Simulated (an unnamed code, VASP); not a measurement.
Two plane-wave programs on Si5NiO12

```
Ni Si O
1.0
     9.83272    0.00000    0.00000
    -2.45818    4.25769    0.00000
     0.00000    0.00000    5.40840
Ni Si O
1 5 12
Direct
  0.22767 0.01676 0.67293
  0.73274 0.98223 0.65969
  0.99550 0.45696 0.33616
  0.50196 0.45609 0.32428
  0.27235 0.56632 0.01939
  0.76938 0.52151 0.98916
  0.20060 0.33750 0.77778
  0.70472 0.25368 0.77588
  0.36436 0.11724 0.42189
  0.85837 0.11737 0.43326
  0.43535 0.59414 0.11264
  0.93344 0.57512 0.10410
  0.14288 0.42261 0.24081
  0.64146 0.41055 0.21031
  0.04096 0.70499 0.56393
  0.56767 0.70393 0.55316
  0.30624 0.91296 0.93629
  0.79989 0.85071 0.87405
```

Alike in both runs: task single point; functional PBEsol; k mesh 4 × 4 × 3; occupations gaussian, width 0.05 eV; collinear spin; Hubbard terms Ni d U = 5.0 eV.

|  | VASP | unnamed code |
| --- | --- | --- |
| version | VASP 6.6.1 | unnamed code |
| potentials or method | VASP PAW PBE potentials, release 64 (Ni, Si, O) | scalar-relativistic, plane waves, PAW |
| plane-wave cutoff (eV) | 520 | 420 |
| valence electrons in the cell | 102 | 110 |

|  | VASP | unnamed code | unnamed code less VASP |
| --- | --- | --- | --- |
| gap on the k mesh at the Fermi level (eV) | 0.10 | 0.07 | -0.029 |
| least direct gap on the mesh (eV) | 0.11 | 0.08 | -0.030 |
| pressure (GPa) | 0.8 | 1.4 | +0.65 |
| traceless stress, the component that is largest in VASP (GPa) | -0.62 | -0.60 | +0.013 |
| rms of the force components (eV/Å) | 0.214 | 0.009 | -0.2054 |
| net moment per atom (μB) | 0.22 | 0.22 | 0.000 |
| size of the moment on the site where the two differ most (μB) | 2.10 | 1.93 | -0.170 |

VASP's potentials were made for PBE, not for PBEsol. Site moments also hang on the region over which each program counts them. The programs project onto different local orbitals, so the same U acts differently, and such runs can settle in different states. Atom by atom the forces differ by 0.214 eV/Å (rms over components). VASP's potentials hold 102 valence electrons a cell and the unnamed code's 110, so a difference there can come from the potentials and not from the codes. The unnamed code's warnings: stress scf threshold loose.

Time and hardware:

|  | VASP | unnamed code |
| --- | --- | --- |
| wall time | not given | 138 s |
| run on | 4 cores (one MPI rank each) | 8 threads |
| processor | virtual AMD Turin | Arm Neoverse V2 |
| launch command | `mpirun -np 4 vasp_std > vasp.out` | `dft run input.yaml --threads 8 --pin off --max-ram 16384MiB --backend cpu --events-out ev --progress --plain --runs-dir out` |

Each time is that of a single run on a shared host, so it is rough. A run may also have computed things that aren't shown. The unnamed code was a development build.
